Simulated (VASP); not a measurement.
Mg3SnO4:

```xyz
8
Lattice="4.8428 0.0000 0.0000 0.0000 4.8428 0.0000 0.0000 0.0000 4.8428" Properties=species:S:1:pos:R:3 pbc="T T T"
Mg    2.4214    0.0000    0.0000
Mg    0.0000    2.4214    0.0000
Mg    0.0000    0.0000    2.4214
Sn    2.4214    2.4214    2.4214
O     0.0000    2.4214    2.4214
O     2.4214    0.0000    2.4214
O     2.4214    2.4214    0.0000
O     0.0000    0.0000    0.0000
```

The cell was generated, and may not be a known phase.

| Property | Result |
| --- | --- |
| Program | VASP 6.6.1 |
| Task | relaxation of cell and atoms |
| Functional | PBE |
| Potentials or basis | VASP PAW PBE potentials, release 64 (Mg, Sn_d, O) |
| Cutoff | 600 eV |
| k mesh | 3 × 3 × 3 |
| Occupations | gaussian, width 0.15 eV |
| Spin | no spin polarisation |

At the start: pressure -15.3 GPa; volume 14.20 Å³/atom.

Question: How do energy, volume and symmetry change on relaxing?

Answer: Over 3 steps the energy falls by 125.7 meV/atom and the volume is 11.93 Å³/atom (-16.0 %); space group Pm-3m (No. 221, to 0.1 Å) before and after.

Step by step:
| step | energy change (eV) | largest force (eV/Å) | pressure (GPa) | volume (Å³) |
| --- | --- | --- | --- | --- |
| 1 | 0.0000 | 0.0000 | -15.30 | 113.57 |
| 2 | -0.9712 | 0.0000 | 4.05 | 92.71 |
| 3 | -1.0055 | 0.0000 | 0.07 | 95.45 |

Final structure:
```
Mg Sn O
1.0
     4.57016    0.00000    0.00000
     0.00000    4.57016    0.00000
     0.00000    0.00000    4.57016
Mg Sn O
3 1 4
Direct
  0.50000 0.00000 0.00000
  0.00000 0.50000 0.00000
  0.00000 0.00000 0.50000
  0.50000 0.50000 0.50000
  0.00000 0.50000 0.50000
  0.50000 0.00000 0.50000
  0.50000 0.50000 0.00000
  0.00000 0.00000 0.00000
```

Caveat: the k points lie up to 0.46 Å⁻¹ apart in the final cell; the volume moved by over 15 % at a fixed basis, so the end points are rough.

Cost: the PBE cell relaxation behind this (8 atoms in its input) took 78 s of wall time on one MPI rank of Intel Xeon 8481C. The command was `mpirun -np 1 vasp_std > vasp.out`. The host was shared with other jobs.
